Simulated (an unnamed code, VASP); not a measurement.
# V2S: VASP beside the unnamed code

File INCAR:

```
PREC = Accurate
ENCUT = 600
EDIFF = 1E-7
ISMEAR = 0
SIGMA = 0.1
LREAL = False
LASPH = True
NELM = 150
ALGO = Normal
ISIF = 3
LWAVE = False
LCHARG = False
ISPIN = 2
MAGMOM = 1.02 1.02 1.02 1.02 0 0
LORBIT = 11
LMAXMIX = 4
GGA = PE
IBRION = 2
NSW = 90
EDIFFG = -0.04
```

Contents of KPOINTS:

```
regular mesh
0
Gamma
  4 4 4
```

The input POSCAR:

```
V2S
1.0
    4.7301305265      0.0000000000      0.0000000000
    0.0000000000      4.7301305265      0.0000000000
    0.0000000000      0.0000000000      4.7301305265
V S
4 2
Direct
    0.2500000000      0.2500000000      0.2500000000
    0.2500000000      0.7500000000      0.7500000000
    0.7500000000      0.7500000000      0.2500000000
    0.7500000000      0.2500000000      0.7500000000
    0.0000000000      0.0000000000      0.0000000000
    0.5000000000      0.5000000000      0.5000000000
```

Input for the unnamed code:

```yaml
crystal:
  lattice:
    - [4.7301305265, 0.0, 0.0]
    - [0.0, 4.7301305265, 0.0]
    - [0.0, 0.0, 4.7301305265]
  atoms:
    - { symbol: V, position: [0.25, 0.25, 0.25], spin: 1.02 }
    - { symbol: V, position: [0.25, 0.75, 0.75], spin: 1.02 }
    - { symbol: V, position: [0.75, 0.75, 0.25], spin: 1.02 }
    - { symbol: V, position: [0.75, 0.25, 0.75], spin: 1.02 }
    - { symbol: S, position: [0.0, 0.0, 0.0] }
    - { symbol: S, position: [0.5, 0.5, 0.5] }
basis:
  ecutwfc: 420
kpoints:
  mp_grid: { grid: [4, 4, 4] }
hamiltonian:
  xc: pbe
scf:
  occupations: { method: gaussian, width: 0.1 }
  lower_state_search: "off"
output:
  forces: true
  stress: true
  eigenvalues: true
  populations: true
magnetization:
  spin_polarized: true
relax:
  adjacent_minimum: "off"
  f_tol: 0.04
  max_steps: 70
  cell: { stress_tol: 0.4 }
```

Alike in both runs: task relaxation of cell and atoms; functional PBE; k mesh 4 × 4 × 4; occupations gaussian, width 0.1 eV; collinear spin.

|  | VASP | unnamed code |
| --- | --- | --- |
| version | VASP 6.6.1 | unnamed code |
| potentials or method | VASP PAW PBE potentials, release 64 (V_sv, S), cutoff 600 eV | scalar-relativistic, plane waves, PAW |
| valence electrons in the cell | 64 | 64 |

```tsv
	VASP	unnamed code	unnamed code less VASP
gap on the k mesh at the Fermi level, each at its own relaxed structure (eV)	none	none	-
net moment per atom (μB)	1.20	1.19	-0.012
size of the moment on the site where the two differ most (μB)	1.55	1.29	-0.255
relaxed volume (Å³/atom)	21.22	21.09	-0.137
relaxed length of the cell vector where the two differ most in proportion (Å)	5.031	5.020	-0.0109
```

Site moments also hang on the region over which each program counts them. A gap of «none» marks a metal or a gap that the smearing closes.

Noted on VASP's run: the volume moved by over 15 %.

Cost of the runs:

- unnamed code: 18 s of wall time on 1 thread of an Intel Xeon 6975P-C (Granite Rapids), started by `dft run input.yaml --threads 1 --pin off --max-ram 2560MiB --backend cpu --events-out ev --progress --plain --runs-dir out`.

Each run was timed once on a host shared with other jobs, which can slow it. The unnamed code's time covers its whole relaxation, of 5 steps. The unnamed code was a development build.
